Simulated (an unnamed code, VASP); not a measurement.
## Two plane-wave programs on WSe2

```
Se W
1.0
     3.18122    0.00000    0.00000
    -1.59061    2.75502    0.00000
     0.00000    0.00000   24.76000
Se W
2 1
Direct
  0.66667 0.33333 0.30846
  0.66667 0.33333 0.44588
  0.33333 0.66667 0.37728
```

Alike in both runs: task single point; functional PBEsol; dispersion D3(BJ); k mesh 12 × 12 × 1; occupations gaussian, width 0.04 eV; no spin polarisation.

|  | VASP | unnamed code |
| --- | --- | --- |
| version | VASP 6.6.1 | unnamed code |
| potentials or method | VASP PAW PBE potentials, release 64 (Se, W_sv), cutoff 400 eV | scalar-relativistic, plane waves, PAW |
| valence electrons in the cell | 26 | 46 |

```csv
,VASP,unnamed code,unnamed code less VASP
gap on the k mesh at the Fermi level (eV),1.55,1.55,-0.002
least direct gap on the mesh (eV),2.09,2.09,+0.003
rms of the force components (eV/Å),0.066,0.042,-0.0244
```

VASP's potentials were made for PBE, not for PBEsol. VASP's potentials hold 26 valence electrons a cell and the unnamed code's 46, so a difference there can come from the potentials and not from the codes. The unnamed code's warnings: xc potential rough in thin density.

Neither program's run includes spin-orbit coupling.

Time and hardware:

|  | VASP | unnamed code |
| --- | --- | --- |
| wall time | not given | 4.9 s |
| run on | 1 core | 2 threads |
| processor | Intel Xeon 8259CL | Intel Xeon Platinum 8488C (Sapphire Rapids) |
| launch command | `mpirun -np 1 vasp_std > vasp.out` | `dft run input.yaml --threads 2 --pin off --max-ram 5120MiB --backend cpu --events-out ev --progress --plain --runs-dir out` |

Each time is that of a single run on a host shared with other jobs, which can slow it. A time includes anything else that the run computed. The unnamed code was a development build. These times show the scale of the cost.
